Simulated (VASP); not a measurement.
Write the native input for VASP 6.6.1 that does the following.

```yaml
Task: single point
Functional: PBE
Potentials_or_basis: VASP PAW PBE potentials, release 64 (Pt)
Cutoff: 500 eV
k_mesh: 20 × 20 × 20
Occupations: fermi-dirac, width 0.15 eV
Spin: no spin polarisation
Dipole_correction: no
Further_INCAR_settings: ALGO = Normal; EDIFF = 1e-06; NBANDS = 11
```

The structure of Pt lies in POSCAR:

```
Pt
1.0
    0.0000000000      1.9871275588      1.9871275588
    1.9871275588      0.0000000000      1.9871275588
    1.9871275588      1.9871275588      0.0000000000
Pt
1
Direct
    0.0000000000      0.0000000000      0.0000000000
```

The input as run:

INCAR

```
SYSTEM = Pt
PREC     = Accurate       ! precision mode
ENCUT    = 500            ! plane-wave cutoff, eV
EDIFF    = 1E-6           ! SCF threshold, eV
ISMEAR   = -1             ! smearing method
SIGMA    = 0.15           ! smearing width, eV
LREAL    = .FALSE.        ! projectors in reciprocal space
LASPH    = .TRUE.         ! aspherical terms in the spheres
NELM     = 120            ! most SCF steps
ALGO     = Normal         ! electronic algorithm
ISIF     = 2              ! what is computed and relaxed
LWAVE    = .FALSE.        ! write WAVECAR
LCHARG   = .FALSE.        ! write CHGCAR
GGA      = PE             ! functional
NBANDS   = 11             ! bands
GGA_COMPAT= .FALSE.
```

KPOINTS

```
Automatic mesh
0
G
  20 20 20
  0 0 0
```

Potentials or basis: VASP PAW PBE potentials, release 64 (Pt).

Launch:

```console
$ cat potpaw_PBE.64/Pt/POTCAR > POTCAR
$ mpirun -np 1 vasp_std > vasp.out
```

Results of the run:

```yaml
Pressure: -0.5 GPa
Band_gap_on_the_k_mesh: zero (bands 5 and 6 overlap by 2.09 eV)
```

Caveat: spin-orbit coupling is left out, which moves the levels of the heavy elements.

Wall time 32 s on 1 thread of Intel(R) Xeon(R) Processor (Emerald Rapids), with other jobs on the host, peak memory 0.16 GiB.
